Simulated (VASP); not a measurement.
# CoSi2 (Fm-3m) in VASP: notebook

CoSi2 is run at these levels: PBEsol; tasks: relaxation of cell and atoms.

Everything below comes from runs of VASP 6.6.1. Logs are shortened: lines on timing, memory, paths and dates and some standing lists are left out, and cuts for length are marked.

### 1 The cell of the first run

It takes space group Fm-3m (No. 225, cubic). The conventional cell has a = 5.129 Å, b = 5.129 Å, c = 5.129 Å, α = 90.00°, β = 90.00°, γ = 90.00°. Co (site symmetry m-3m) has 8 Si at 2.22 Å within 2.9 Å. Within 2.9 Å of Si (site symmetry -43m) lie 4 Co at 2.22 Å and 6 Si at 2.56 Å.

### 2 Relaxation of cell and atoms, PBEsol, target pressure 25 GPa, at which the enthalpy is minimised

Input file INCAR:

```
ALGO = Normal ; EDIFF = 1E-7
EDIFFG = -0.008 ; ENCUT = 600
GGA = PS ; IBRION = 2
ISIF = 3 ; ISMEAR = 0
LASPH = True ; LCHARG = False
LREAL = False ; LWAVE = False
NELM = 80 ; NSW = 70
PREC = Accurate ; PSTRESS = 250.0
SIGMA = 0.1
```

Input file KPOINTS:

```
k-points
0
Gamma
  14 14 14
```

Input file POSCAR:

```
CoSi2
1.0
    0.0000000000      2.5642626441      2.5642626441
    2.5642626441      0.0000000000      2.5642626441
    2.5642626441      2.5642626441      0.0000000000
Co Si
1 2
Direct
    0.0000000000      0.0000000000      0.0000000000
    0.2500000000      0.2500000000      0.2500000000
    0.7500000000      0.7500000000      0.7500000000
```

Potentials or basis: VASP PAW PBE potentials, release 64 (Co, Si).

Run with:

```bash
cat potpaw_PBE.64/Co/POTCAR potpaw_PBE.64/Si/POTCAR > POTCAR
mpirun -np 1 vasp_std > vasp.out
```

OUTCAR:

```text
EDIFF = 1E-7
   EDIFFG = -0.008
   ENCUT = 600
   GGA = PS
   IBRION = 2
   ISIF = 3
   ISMEAR = 0
   LASPH = True
   LREAL = False
   NELM = 80
   NSW = 70
   PREC = Accurate
   PSTRESS = 250.0

 ion  position               nearest neighbor table
   1  0.000  0.000  0.000-   3 2.22   3 2.22   3 2.22   2 2.22   3 2.22   2 2.22   2 2.22   2 2.22

   2  0.250  0.250  0.250-   1 2.22   1 2.22   1 2.22   1 2.22   3 2.56   3 2.56   3 2.56   3 2.56
                             3 2.56   3 2.56
   3  0.750  0.750  0.750-   1 2.22   1 2.22   1 2.22   1 2.22   2 2.56   2 2.56   2 2.56   2 2.56
                             2 2.56   2 2.56

  LATTYP: Found a face centered cubic cell.
 ALAT       =     5.1285252882

  Lattice vectors:

 A1 = (   0.0000000000,   2.5642626441,   2.5642626441)
 A2 = (   2.5642626441,   0.0000000000,   2.5642626441)
 A3 = (   2.5642626441,   2.5642626441,   0.0000000000)

Analysis of symmetry for initial positions (statically):
=====================================================================
 Subroutine PRICEL returns:
 Original cell was already a primitive cell.

 Routine SETGRP: Setting up the symmetry group for a
 face centered cubic supercell.

 Subroutine GETGRP returns: Found 48 space group operations
 (whereof 48 operations were pure point group operations)
 out of a pool of 48 trial point group operations.

The static configuration has the point symmetry O_h .

Analysis of symmetry for dynamics (positions and initial velocities):
=====================================================================
 Subroutine PRICEL returns:
 Original cell was already a primitive cell.

 Routine SETGRP: Setting up the symmetry group for a
 face centered cubic supercell.

 Subroutine GETGRP returns: Found 48 space group operations
 (whereof 48 operations were pure point group operations)
 out of a pool of 48 trial point group operations.

The dynamic configuration has the point symmetry O_h .

 Subroutine INISYM returns: Found 48 space group operations
 (whereof 48 operations are pure point group operations),
 and found     1 'primitive' translations

----------------------------------------------------------------------------------------

                                     Primitive cell

  volume of cell :      33.7223

  direct lattice vectors                    reciprocal lattice vectors
     0.000000000  2.564262644  2.564262644    -0.194987827  0.194987827  0.194987827
     2.564262644  0.000000000  2.564262644     0.194987827 -0.194987827  0.194987827
     2.564262644  2.564262644  0.000000000     0.194987827  0.194987827 -0.194987827

  length of vectors
     3.626415009  3.626415009  3.626415009     0.337728823  0.337728823  0.337728823

  position of ions in fractional coordinates (direct lattice)
     0.000000000  0.000000000  0.000000000
     0.250000000  0.250000000  0.250000000
     0.750000000  0.750000000  0.750000000

  ion indices of the primitive-cell ions
   primitive index   ion index
                 1           1
                 2           2
                 3           3

----------------------------------------------------------------------------------------

 KPOINTS: k-points

Automatic generation of k-mesh.
 Grid dimensions read from file:
 generate k-points for:   14   14   14

 Generating k-lattice:

  Cartesian coordinates                     Fractional coordinates (reciprocal lattice)
    -0.013927702  0.013927702  0.013927702     0.071428571  0.000000000  0.000000000
     0.013927702 -0.013927702  0.013927702     0.000000000  0.071428571  0.000000000
     0.013927702  0.013927702 -0.013927702     0.000000000  0.000000000  0.071428571

  Length of vectors
     0.024123487  0.024123487  0.024123487

  Shift w.r.t. Gamma in fractional coordinates (k-lattice)
     0.000000000  0.000000000  0.000000000

 Subroutine IBZKPT returns following result:
 ===========================================

 Found    104 irreducible k-points:

 Following reciprocal coordinates:
            Coordinates               Weight
  0.000000  0.000000  0.000000      1.000000
  0.071429  0.000000  0.000000      8.000000
  0.142857  0.000000  0.000000      8.000000
  0.214286  0.000000  0.000000      8.000000
  0.285714  0.000000  0.000000      8.000000
  0.357143  0.000000  0.000000      8.000000
[... 16 lines left out ...]
  0.214286  0.142857  0.000000     24.000000
  0.285714  0.142857  0.000000     24.000000
 [... further k-points ...]
   k-points           NKPTS =    104   k-points in BZ     NKDIM =    104   number of bands    NBANDS=     12
   number of dos      NEDOS =    301   number of ions     NIONS =      3
   total plane-waves  NPLWV =  27000
   dimension x,y,z NGX =    30 NGY =   30 NGZ =   30
   dimension x,y,z NGXF=    60 NGYF=   60 NGZF=   60
   ions per type =               1   2
   NGX,Y,Z   is equivalent  to a cutoff of  13.75, 13.75, 13.75 a.u.
   NGXF,Y,Z  is equivalent  to a cutoff of  27.51, 27.51, 27.51 a.u.
[... 61 lines left out ...]

------------------------ aborting loop because EDIFF is reached ----------------------------------------

  FORCE on cell =-STRESS in cart. coord.  units (eV):
  Direction    XX          YY          ZZ          XY          YZ          ZX
  --------------------------------------------------------------------------------------
  -------------------------------------------------------------------------------------
  Total        5.5067931      5.5067931      5.5067931     -0.0000000      0.0000000     -0.0000000
  in kB      261.6325816    261.6325816    261.6325816     -0.0000000      0.0000000     -0.0000000
  external PRESSURE =      11.6325816 kB  Pullay stress =     250.0000000 kB

 VOLUME and BASIS-vectors are now :
 -----------------------------------------------------------------------------
  energy-cutoff  :      600.00
  volume of cell :       33.72
      direct lattice vectors                 reciprocal lattice vectors
     0.000000000  2.564262644  2.564262644    -0.194987827  0.194987827  0.194987827
     2.564262644  0.000000000  2.564262644     0.194987827 -0.194987827  0.194987827
     2.564262644  2.564262644  0.000000000     0.194987827  0.194987827 -0.194987827
[... 48 lines left out ...]
  FREE ENERGIE OF THE ION-ELECTRON SYSTEM (eV)
  ---------------------------------------------------
  free  energy   TOTEN  =       -20.7644749385 eV

  energy  without entropy=      -20.7595774477  energy(sigma->0) =      -20.76202619

  enthalpy is  TOTEN    =       -15.4401243503 eV   P V=        5.3243505882

--------------------------------------- Ionic step        3  -------------------------------------------

 number of electron      17.0000004 magnetization

 Free energy of the ion-electron system (eV)
  ---------------------------------------------------
  ext. energy  EPLUGINS =         0.00000000
  ---------------------------------------------------
  free energy    TOTEN  =       -20.72430106 eV

  energy without entropy =      -20.71941883  energy(sigma->0) =      -20.72185995

 E-fermi :  11.8136     XC(G=0): -12.4441

 val. band max:       11.8039192257   @ k =   0.3571   0.0714   0.0000
 cond. band min:      11.8298802880   @ k =   0.4286   0.2143   0.0714
 fundamental gap:      0.0259610623
 Fermi energy:        11.8136275587

 k-point     1 :       0.0000    0.0000    0.0000
  band No.  band energies     occupation
      1      -2.3434      2.00000
      2       7.1082      2.00000
      3       7.1082      2.00000
      4       7.1082      2.00000
      5       9.4250      2.00000
      6       9.4250      2.00000
      7      13.9176      0.00000
      8      15.2334      0.00000
      9      15.2334      0.00000
     10      15.2334      0.00000
     11      15.7590      0.00000
     12      15.7590      0.00000

 k-point     2 :       0.0714    0.0000    0.0000
  band No.  band energies     occupation
      1      -2.2579      2.00000
      2       6.9430      2.00000
      3       7.1391      2.00000
      4       7.1391      2.00000
      5       9.3975      2.00000
      6       9.3975      2.00000
      7      13.6695      0.00000
      8      14.3450      0.00000
      9      14.7666      0.00000
     10      14.7666      0.00000
     11      16.2922      0.00000
     12      16.2922      0.00000
[... 316 lines left out ...]
 k-point    24 :       0.2857    0.1429    0.0000
  band No.  band energies     occupation
      1      -1.1085      2.00000
      2       5.4935      2.00000
      3       7.2868      2.00000
      4       7.3471      2.00000
      5       8.5340      2.00000
      6       9.6507      2.00000
      7      10.7392      2.00000
      8      11.8723      0.40701
      9      12.7172      0.00000
     10      14.3648      0.00000
     11      16.1096      0.00000
     12      17.4769      0.00000

 [... further k-points ...]

------------------------ aborting loop because EDIFF is reached ----------------------------------------

  FORCE on cell =-STRESS in cart. coord.  units (eV):
  Direction    XX          YY          ZZ          XY          YZ          ZX
  --------------------------------------------------------------------------------------
  -------------------------------------------------------------------------------------
  Total        5.2891721      5.2891721      5.2891721     -0.0000000      0.0000000     -0.0000000
  in kB      250.3307499    250.3307499    250.3307499     -0.0000000      0.0000000     -0.0000000
  external PRESSURE =       0.3307499 kB  Pullay stress =     250.0000000 kB

 VOLUME and BASIS-vectors are now :
 -----------------------------------------------------------------------------
  energy-cutoff  :      600.00
  volume of cell :       33.85
      direct lattice vectors                 reciprocal lattice vectors
    -0.000000000  2.567544792  2.567544792    -0.194738570  0.194738570  0.194738570
     2.567544792 -0.000000000  2.567544792     0.194738570 -0.194738570  0.194738570
     2.567544792  2.567544792 -0.000000000     0.194738570  0.194738570 -0.194738570

 POSITION                                       TOTAL-FORCE (eV/Angst)
 -----------------------------------------------------------------------------------
      0.00000      0.00000      0.00000         0.000000     -0.000000     -0.000000
      1.28377      1.28377      1.28377        -0.000000     -0.000000     -0.000000
      3.85132      3.85132      3.85132         0.000000      0.000000      0.000000
 -----------------------------------------------------------------------------------
    total drift:                                0.000000     -0.000000     -0.000000

  FREE ENERGIE OF THE ION-ELECTRON SYSTEM (eV)
  ---------------------------------------------------
  free  energy   TOTEN  =       -20.7243010579 eV

  energy  without entropy=      -20.7194188342  energy(sigma->0) =      -20.72185995

  enthalpy is  TOTEN    =       -15.4421172681 eV   P V=        5.2821837898

 reached required accuracy - stopping structural energy minimisation
```

Run time: 1.8 min. Hardware: 1 thread of Intel Xeon Platinum 8488C (Sapphire Rapids), shared host; peak memory 0.21 GiB.

What came out:

- Free energy: -20.7243 eV
- Relaxed volume: 11.28 Å³/atom
- Relaxed cell: a = 3.631 Å, b = 3.631 Å, c = 3.631 Å, α = 60.00°, β = 60.00°, γ = 60.00°
- Space group after relaxing (to 0.1 Å): Fm-3m (No. 225)
- Energy change on relaxing (the run minimises the enthalpy): -6.9 meV/atom
- Ionic steps: 3
- Pressure after relaxing: 25.0 GPa
- Band gap on the k mesh: zero (an odd number of electrons rules out a gap without spin polarisation)

The path:
```csv
step,energy change (eV),largest force (eV/Å),pressure (GPa),volume (Å³)
1,0.0000,0.0000,26.16,33.72
2,-0.0609,0.0000,22.66,34.12
3,-0.0207,0.0000,25.03,33.85
```

Final structure:
```xyz
3
Lattice="0.0000 2.5675 2.5675 2.5675 0.0000 2.5675 2.5675 2.5675 0.0000" Properties=species:S:1:pos:R:3 pbc="T T T"
Co    0.0000    0.0000    0.0000
Si    1.2838    1.2838    1.2838
Si    3.8513    3.8513    3.8513
```

Caveat: the cell is relaxed towards a set pressure, so the run minimises the enthalpy, not the energy; the PAW data sets were made with another functional, which shifts forces and pressure a little; the run has no spin polarisation. Zero-point motion and thermal expansion aren't in these numbers.

### 3 Relaxation of cell and atoms, PBEsol, target pressure 12 GPa, at which the enthalpy is minimised

This run uses another cell than the first one, of 11.82 Å³/atom.

Input file INCAR:

```
PREC     = Accurate       # precision mode
ENCUT    = 600            # plane-wave cutoff, eV
EDIFF    = 1E-6           # SCF threshold, eV
ISMEAR   = 0              # smearing method
SIGMA    = 0.1            # smearing width, eV
LREAL    = F              # projectors in reciprocal space
LASPH    = T              # aspherical terms in the spheres
NELM     = 100            # most SCF steps
ALGO     = Normal         # electronic algorithm
ISIF     = 3              # what is computed and relaxed
LWAVE    = F              # write WAVECAR
LCHARG   = F              # write CHGCAR
GGA      = PS             # functional
IBRION   = 2              # ionic algorithm
NSW      = 70             # ionic steps
EDIFFG   = -0.008         # ionic threshold
PSTRESS  = 120.0
```

Input file KPOINTS:

```
Automatic mesh
0
Gamma
  14 14 14
```

Input file POSCAR:

```
CoSi2
1.0
    0.0000000000      2.6072054118      2.6072054118
    2.6072054118      0.0000000000      2.6072054118
    2.6072054118      2.6072054118      0.0000000000
Co Si
1 2
Direct
    0.0000000000      0.0000000000      0.0000000000
    0.2500000000      0.2500000000      0.2500000000
    0.7500000000      0.7500000000      0.7500000000
```

Potentials or basis: VASP PAW PBE potentials, release 64 (Co, Si).

Run with:

```bash
cat potpaw_PBE.64/Co/POTCAR potpaw_PBE.64/Si/POTCAR > POTCAR
mpirun -np 1 vasp_std > vasp.out
```

Run time: 77 s. Hardware: 1 thread of Intel Xeon Platinum 8488C (Sapphire Rapids), shared host; peak memory 0.21 GiB.

Results (log left out):

| Property | Result |
| --- | --- |
| Free energy | -20.9129 eV |
| Relaxed volume | 11.83 Å³/atom |
| Relaxed cell | a = 3.689 Å, b = 3.689 Å, c = 3.689 Å, α = 60.00°, β = 60.00°, γ = 60.00° |
| Space group after relaxing (to 0.1 Å) | Fm-3m (No. 225) |
| Energy change on relaxing (the run minimises the enthalpy) | -1.5 meV/atom |
| Ionic steps | 3 |
| Pressure after relaxing | 12.0 GPa |
| Band gap on the k mesh | zero (an odd number of electrons rules out a gap without spin polarisation) |

Step by step:
| step | energy change (eV) | largest force (eV/Å) | pressure (GPa) | volume (Å³) |
| --- | --- | --- | --- | --- |
| 1 | 0.0000 | 0.0000 | 12.45 | 35.45 |
| 2 | -0.0125 | 0.0000 | 11.26 | 35.61 |
| 3 | -0.0046 | 0.0000 | 12.04 | 35.50 |

Final structure:
```cif
data_structure
_symmetry_space_group_name_H-M 'P 1'
_symmetry_Int_Tables_number 1
_cell_length_a 3.6892
_cell_length_b 3.6892
_cell_length_c 3.6892
_cell_angle_alpha 60.000
_cell_angle_beta 60.000
_cell_angle_gamma 60.000
_cell_volume 35.50
loop_
_atom_site_label
_atom_site_type_symbol
_atom_site_fract_x
_atom_site_fract_y
_atom_site_fract_z
_atom_site_occupancy
Co1 Co 0.00000 0.00000 0.00000 1
Si1 Si 0.25000 0.25000 0.25000 1
Si2 Si 0.75000 0.75000 0.75000 1
```

Levels at points of the mesh, in eV from the Fermi level:
```
           k point  band 7  band 8  band 9  band 10  band 11  band 12
(0.00, 0.00, 0.00)    1.58    3.42    3.42     3.74     3.74     3.74
(0.50, 0.00, 0.00)   -1.88   -0.52   -0.52     2.89     3.65     3.65
(0.50, 0.50, 0.00)   -2.22   -2.18   -1.54     1.90     2.90     8.65
```

Caveat: the cell is relaxed towards a set pressure, so the run minimises the enthalpy, not the energy; the PAW data sets were made with another functional, which shifts forces and pressure a little; the run has no spin polarisation. Spin polarisation is off, so any magnetic state and its effect on volume and gap are missing.

### 4 Relaxation of cell and atoms, PBEsol, target pressure 4 GPa, at which the enthalpy is minimised

This run uses another cell than the first one, of 12.25 Å³/atom.

Input file INCAR:

```
SYSTEM = CoSi2
PREC = Accurate ; ENCUT = 600
EDIFF = 1E-6 ; ISMEAR = 0
SIGMA = 0.1 ; LREAL = .FALSE.
LASPH = .TRUE. ; NELM = 100
ALGO = Normal ; ISIF = 3
LWAVE = .FALSE. ; LCHARG = .FALSE.
GGA = PS ; IBRION = 2
NSW = 70 ; EDIFFG = -0.008
PSTRESS = 40.0
```

Input file KPOINTS:

```
Automatic mesh
0
G
  14 14 14
  0 0 0
```

Input file POSCAR:

```
CoSi2
1.0
    0.0000000000      2.6386078937      2.6386078937
    2.6386078937      0.0000000000      2.6386078937
    2.6386078937      2.6386078937      0.0000000000
Co Si
1 2
Direct
    0.0000000000      0.0000000000      0.0000000000
    0.2500000000      0.2500000000      0.2500000000
    0.7500000000      0.7500000000      0.7500000000
```

Run with:

```bash
cat potpaw_PBE.64/Co/POTCAR potpaw_PBE.64/Si/POTCAR > POTCAR
mpirun -np 1 vasp_std > vasp.out
```

It took 82 s on 1 thread of Intel Xeon Platinum 8488C (Sapphire Rapids), shared host; peak memory 0.21 GiB.

The run converged. Its results:

| Quantity | Value |
| --- | --- |
| Free energy | -20.9753 eV |
| Relaxed volume | 12.26 Å³/atom |
| Relaxed cell | a = 3.732 Å, b = 3.732 Å, c = 3.732 Å, α = 60.00°, β = 60.00°, γ = 60.00° |
| Space group after relaxing (to 0.1 Å) | Fm-3m (No. 225) |
| Energy change on relaxing (the run minimises the enthalpy) | -0.2 meV/atom |
| Ionic steps | 3 |
| Pressure after relaxing | 4.0 GPa |
| Band gap on the k mesh | zero (an odd number of electrons rules out a gap without spin polarisation) |

The path:
| step | energy change (eV) | largest force (eV/Å) | pressure (GPa) | volume (Å³) |
| --- | --- | --- | --- | --- |
| 1 | 0.0000 | 0.0000 | 4.17 | 36.74 |
| 2 | -0.0017 | 0.0000 | 3.74 | 36.81 |
| 3 | -0.0006 | 0.0000 | 4.02 | 36.77 |

Final structure:
```
Co Si
1.0
     0.00000    2.63920    2.63920
     2.63920    0.00000    2.63920
     2.63920    2.63920    0.00000
Co Si
1 2
Direct
  0.00000 0.00000 0.00000
  0.25000 0.25000 0.25000
  0.75000 0.75000 0.75000
```

Levels at points of the mesh, in eV from the Fermi level:
```csv
k point,band 5,band 6,band 7,band 8,band 9,band 10,band 11,band 12
"(0.00, 0.00, 0.00)",-2.07,-2.07,1.21,3.42,3.42,3.59,3.59,3.59
"(0.50, 0.00, 0.00)",-2.31,-1.77,-1.77,-0.50,-0.50,2.78,3.54,3.54
"(0.50, 0.50, 0.00)",-3.79,-2.11,-2.11,-2.07,-1.45,1.75,2.88,8.62
```

Caveat: the cell is relaxed towards a set pressure, so the run minimises the enthalpy, not the energy; the PAW data sets were made with another functional, which shifts forces and pressure a little; the run has no spin polarisation.

### 5 Summary

| cell | gap on the mesh (eV) | pressure (GPa) |
| --- | --- | --- |
| relaxed to 25 GPa from a = 3.626 Å, angles 60.0°, 3 atoms | none | 25.0 |
| relaxed to 12 GPa from a = 3.687 Å, angles 60.0°, 3 atoms | none | 12.0 |
| relaxed to 4 GPa from a = 3.732 Å, angles 60.0°, 3 atoms | none | 4.0 |

Alike in all rows: task relaxation of cell and atoms; level PBEsol; potentials or basis VASP PAW PBE potentials, release 64 (Co, Si); no spin polarisation; k mesh 14 × 14 × 14; cutoff (eV) 600; smearing gaussian 0.1 eV.

Caveats: the cell is relaxed towards a set pressure, so the run minimises the enthalpy, not the energy; the PAW data sets were made with another functional, which shifts forces and pressure a little; the run has no spin polarisation.

Total energies depend on the potentials used, so only differences within one code and one set of settings carry meaning.
